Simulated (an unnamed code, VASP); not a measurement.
**One calculation of Cd, two programs**

INCAR

```
PREC = Accurate ; ENCUT = 520
EDIFF = 1E-7 ; ISMEAR = -1
SIGMA = 0.1 ; LREAL = F
LASPH = T ; NELM = 60
ALGO = Normal ; ISIF = 2
LWAVE = F ; LCHARG = F
GGA = PE ; NBANDS = 19
```

File KPOINTS:

```
regular mesh
0
Gamma
  20 20 9
```

POSCAR

```
Cd
1.0
    3.0401979325      0.0000000000      0.0000000000
   -1.5200989662      2.6328886421      0.0000000000
    0.0000000000      0.0000000000      6.0041416502
Cd
2
Direct
    0.3333333333      0.6666666667      0.2500000000
    0.6666666667      0.3333333333      0.7500000000
```

Input for the unnamed code:

```yaml
crystal:
  lattice:
    - [3.0401979325, 0.0, 0.0]
    - [-1.5200989662, 2.6328886421, 0.0]
    - [0.0, 0.0, 6.0041416502]
  atoms:
    - { symbol: Cd, position: [0.3333333333, 0.6666666667, 0.25] }
    - { symbol: Cd, position: [0.6666666667, 0.3333333333, 0.75] }
hamiltonian:
  xc: pbe
  pseudopotentials:
    kind: paw
    paw:
      Cd: "pseudopotentials/Cd.paw"
basis:
  ecutwfc: 420
  fft_grid_basis: typed
kpoints:
  mp_grid: { grid: [20, 20, 9], shift: [0, 0, 0] }
magnetization:
  spin_polarized: false
scf:
  occupations: { method: fermi_dirac, width: 0.1 }
output:
  stress: true
```

Alike in both runs: task single point; functional PBE; k mesh 20 × 20 × 9; occupations fermi-dirac, width 0.1 eV; no spin polarisation.

```csv
,VASP,unnamed code
version,VASP 6.6.1,unnamed code
potentials or method,"VASP PAW PBE potentials, release 64 (Cd)","plane waves (420 eV) with PAW, scalar-relativistic"
plane-wave cutoff (eV),520,420
valence electrons in the cell,24,40
```

|  | VASP | unnamed code | unnamed code less VASP |
| --- | --- | --- | --- |
| pressure (GPa) | -1.2 | -1.5 | -0.23 |
| traceless stress, the component that is largest in VASP (GPa) | 0.08 | 0.20 | +0.118 |

With one functional, cell and mesh, what is left measures potentials, basis and numerics. VASP's potentials hold 24 valence electrons a cell and the unnamed code's 40, so a difference there can come from the potentials and not from the codes.
